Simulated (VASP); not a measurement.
A run of VASP 6.6.1:

File INCAR:

```
SYSTEM = Sr4Ti4O11
  PREC = Accurate
  ENCUT = 520
  EDIFF = 1E-6
  ISMEAR = 0
  SIGMA = 0.02
  LREAL = Auto
  LASPH = .True.
  NELM = 80
  ALGO = Normal
  ISIF = 2
  LWAVE = .False.
  LCHARG = .True.
  LELF = .True.
  LVHAR = .True.
  NELECT = 152.0
  NBANDS = 92
```

KPOINTS

```
regular mesh
0
Gamma
  3 3 3
  0 0 0
```

POSCAR

```
Sr4Ti4O11
1.0
   -3.8540230074      3.8540230074      3.8540230074
    3.8540230074     -3.8540230074      3.8540230074
    3.8540230074      3.8540230074     -3.8540230074
Sr Ti O
4 4 11
Direct
   -0.0062180480     -0.0071871652     -0.0080347211
    0.4997658281      0.4988513292     -0.0006386833
    0.4997658281      0.0004045124      0.5009144980
   -0.0062180480      0.5018166722      0.5009691162
    0.5138883437      0.5010143936      0.5128738194
   -0.0170054771     -0.0084431255      0.4914377772
   -0.0219827437      0.4941510459     -0.0161339203
    0.4942223999     -0.0037149493     -0.0020627796
    0.2077437001      0.2934828095      0.4142607600
    0.7516053989     -0.0004876722      0.2520929424
    0.7279455765      0.4784989598      0.7494467455
    0.2628781660      0.0135986474      0.7492796474
    0.7292261864      0.7505731010      0.4786532142
    0.7806571196      0.2606194872      0.0200375036
    0.2599038714      0.7472452797      0.0126587205
    0.5101741729      0.2631376352      0.2512850853
    0.0267367371      0.7576361102      0.2643227604
    0.0267367371      0.2624139757      0.7691006240
    0.5101741729      0.7588890866      0.7470365367
```

Potentials or basis: VASP PAW LDA potentials, release 64 (Sr_sv, Ti_sv, O).

Run with:

```console
$ cat potpaw_LDA.64/Sr_sv/POTCAR potpaw_LDA.64/Ti_sv/POTCAR potpaw_LDA.64/O/POTCAR > POTCAR
$ mpirun -np 1 vasp_std > vasp.out
```

Hardware: 1 thread of Intel(R) Xeon(R) Platinum 8488C (Sapphire Rapids), with other jobs on the host.

**Question.** How long does it take, and how much memory?

**Answer.** Run time: 7.3 min on 1 thread of Intel(R) Xeon(R) Platinum 8488C (Sapphire Rapids), on a shared host, peak memory 0.36 GiB. Counts: scf iterations 19, k points 10.
